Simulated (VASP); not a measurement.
Set up this calculation in VASP 6.6.1, as the native input.

```yaml
Task: single point
Functional: PBEsol
Potentials_or_basis: VASP PAW PBE potentials, release 64 (Ti_sv, C)
Cutoff: 520 eV
k_mesh: 12 × 12 × 4
Occupations: gaussian, width 0.1 eV
Spin: no spin polarisation
Dipole_correction: no
Further_INCAR_settings: ALGO = Normal; EDIFF = 1e-06; NBANDS = 55
```

The structure of Ti3C2 lies in POSCAR:

```
Ti3C2
1.0
    3.0420899207      0.0000000000      0.0000000000
   -1.5210449603      2.6345271519      0.0000000000
    0.5993859758      0.0000000000     14.9846493960
Ti C
6 4
Direct
    0.3699695349      0.6666209221      0.8435807568
    0.7033486128      0.3333790779      0.3435807568
    0.6300304651      0.3333790779      0.1564192432
    0.2966513872      0.6666209221      0.6564192432
    0.0000000000      0.0000000000      0.0000000000
    0.0000000000      0.0000000000      0.5000000000
    0.6861705853      0.3334748394      0.9142983503
    0.3526957459      0.6665251606      0.4142983503
    0.6473042541      0.3334748394      0.5857016497
    0.3138294147      0.6665251606      0.0857016497
```

This cell differs from its parent crystal: shear of c along a, cell held: +4.0 %, then relaxed in part.

The input as run:

INCAR

```
SYSTEM = Ti3C2
PREC = Accurate
ENCUT = 520
EDIFF = 1E-6
ISMEAR = 0
SIGMA = 0.1
LREAL = .False.
LASPH = .True.
NELM = 80
ALGO = Normal
ISIF = 2
LWAVE = .False.
LCHARG = .True.
GGA = PS
LELF = .True.
LVHAR = .True.
NBANDS = 55
```

KPOINTS

```
regular mesh
0
Gamma
  12 12 4
  0 0 0
```

Potentials or basis: VASP PAW PBE potentials, release 64 (Ti_sv, C).

Launch:

```bash
$ cat potpaw_PBE.64/Ti_sv/POTCAR potpaw_PBE.64/C/POTCAR > POTCAR
$ mpirun -np 1 vasp_std > vasp.out
```

It gave:

```
Pressure               : 0.0 GPa
Largest force          : 0.024 eV/Å
Band gap on the k mesh : zero (bands 44 and 45 overlap by 0.64 eV)
```

Caveat: the cell differs from its parent crystal (shear of c along a, cell held: +4.0 %, then relaxed in part); the PAW data sets were made with another functional, which shifts forces and pressure a little.

Wall time 18 min on 1 thread of AMD EPYC 9R14 (Zen 4), on a shared host, peak memory 0.77 GiB.
